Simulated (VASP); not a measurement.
A run of VASP 6.6.1 is set up as follows.

Contents of POSCAR:

```
As
1.0
    3.6112321207      0.0000000000      0.0000000000
   -1.8056160604      3.1274187555      0.0000000000
    0.0000000000      0.0000000000      5.3805209241
As
2
Direct
    0.3333333333      0.6666666667      0.8709216537
    0.6666666667      0.3333333333      0.1290783463
```

INCAR.step1

```
PREC = Accurate
ENCUT = 550
ISMEAR = 0
SIGMA = 0.02
LREAL = False
LASPH = True
NELM = 120
NBANDS = 12
GGA = PE
ALGO = Normal
EDIFF = 1E-5
LWAVE = True
LCHARG = False
GGA_COMPAT = False
```

Contents of INCAR.step2:

```
PREC = Accurate
ENCUT = 550
EDIFF = 1E-6
ISMEAR = 0
SIGMA = 0.02
LREAL = False
LASPH = True
NELM = 120
ALGO = Normal
ISIF = 2
LWAVE = False
LCHARG = True
METAGGA = R2SCAN
LMIXTAU = True
LELF = True
LVHAR = True
NBANDS = 12
ISTART = 1
GGA_COMPAT = False
```

The input KPOINTS:

```
regular mesh
0
Gamma
  12 12 6
```

Potentials or basis: VASP PAW PBE potentials, release 64 (As).

Command:

```console
$ cat potpaw_PBE.64/As/POTCAR > POTCAR
$ cp INCAR.step1 INCAR
$ mpirun -np 1 vasp_std > vasp.out
$ cp INCAR.step2 INCAR
$ mpirun -np 1 vasp_std > vasp.out
```

Problem. Predict the largest force.

Solution. 0.291 eV/Å.

Problem. What does it give for the pressure?

Solution. -1.5 GPa.

Problem. Predict the band gap on the k mesh.

Solution. 0.99 eV (least direct gap 1.53 eV).

Forces in eV/Å, atoms in the order of the input:
```
As   0.000  0.000  0.291
As   0.000  0.000 -0.291
```

Caveat: the PAW data sets were made with another functional, which shifts forces and pressure a little. A k mesh can miss the band edges.

The r2SCAN single point behind this (2 atoms in its input) needed 3.2 min (wall time) on one MPI rank of Intel Xeon 8481C. The host was shared with other jobs, which can slow a run.
